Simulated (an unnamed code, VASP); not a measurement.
**Two plane-wave programs on BeS**

POSCAR

```
BeS
1.0
    0.0000000000      2.4829923550      2.4829923550
    2.4829923550      0.0000000000      2.4829923550
    2.4829923550      2.4829923550      0.0000000000
Be S
1 1
Direct
    0.0000000000      0.0000000000      0.0000000000
    0.2500000000      0.2500000000      0.2500000000
```

File INCAR.step1:

```
ALGO     = Normal         # electronic algorithm
EDIFF    = 1E-5           # SCF threshold, eV
ENCUT    = 520            # plane-wave cutoff, eV
GGA      = PE             # functional
ISIF     = 2              # what is computed and relaxed
ISMEAR   = 0              # smearing method
LASPH    = T              # aspherical terms in the spheres
LCHARG   = F              # write CHGCAR
LREAL    = F              # projectors in reciprocal space
LWAVE    = T              # write WAVECAR
NBANDS   = 11             # bands
NELM     = 100            # most SCF steps
PREC     = Accurate       # precision mode
SIGMA    = 0.01           # smearing width, eV
```

File INCAR.step2:

```
ALGO     = Normal         # electronic algorithm
EDIFF    = 1E-6           # SCF threshold, eV
ENCUT    = 520            # plane-wave cutoff, eV
GGA      = PE             # functional
HFSCREEN = 0.2079         # screening, 1/A
ISIF     = 2              # what is computed and relaxed
ISMEAR   = 0              # smearing method
ISTART   = 1            
LASPH    = T              # aspherical terms in the spheres
LCHARG   = F              # write CHGCAR
LHFCALC  = T              # exact exchange
LREAL    = F              # projectors in reciprocal space
LWAVE    = F              # write WAVECAR
NBANDS   = 11             # bands
NELM     = 100            # most SCF steps
PREC     = Accurate       # precision mode
PRECFOCK = Normal       
SIGMA    = 0.01           # smearing width, eV
```

The input KPOINTS:

```
k-points
0
Gamma
  6 6 6
```

Input for the unnamed code:

```yaml
crystal:
  lattice:
    - [0.0, 2.482992355, 2.482992355]
    - [2.482992355, 0.0, 2.482992355]
    - [2.482992355, 2.482992355, 0.0]
  atoms:
    - { symbol: Be, position: [0.0, 0.0, 0.0] }
    - { symbol: S, position: [0.25, 0.25, 0.25] }
kpoints:
  mp_grid: { grid: [6, 6, 6] }
  band_path:
    path:
      - [0.0, 0.0, 0.0]
      - [-0.5, -0.5, 0.0]
      - [-0.375, -0.375, 0.25]
      - [-0.375, 0.0, 0.375]
      - [0.0, 0.0, 0.5]
      - [-0.5, -0.25, 0.25]
      - [-0.0375, 0.0, 0.0375]
      - [0.0, 0.5, 0.5]
    npoints: 1
hamiltonian:
  xc: hse06
scf:
  occupations: { method: fixed }
  n_extra_bands: 4
output:
  forces: true
  stress: true
  eigenvalues: true
```

Change from the starting cell: hydrostatic strain +2.0%.

Alike in both runs: task single point; functional HSE06; k mesh 6 × 6 × 6; no spin polarisation.

|  | VASP | unnamed code |
| --- | --- | --- |
| version | VASP 6.6.1 | unnamed code |
| potentials or method | VASP PAW PBE potentials, release 64 (Be, S) | plane waves, PAW |
| plane-wave cutoff (eV) | 520 | 420 |
| occupations | gaussian, width 0.01 eV | fixed |
| valence electrons in the cell | 8 | 8 |

The unnamed code gave:

```
gap on the k mesh at the Fermi level (eV) : 4.21
pressure (GPa)                            : -6.0
```

Q: Estimate VASP's values.

A: gap on the k mesh at the Fermi level (eV): 4.20; pressure (GPa): -6.1.

The unnamed code's warnings: stress exchange threshold loose, stress scf threshold loose.

Run times:

- unnamed code: 18 s of wall time on 1 NVIDIA H100 GPU, with 2 threads of an AMD EPYC 7R13 (Zen 3).

Each time is that of a single run on a host shared with other jobs, which can slow it. A run may also have computed things that aren't shown. The unnamed code was a development build.
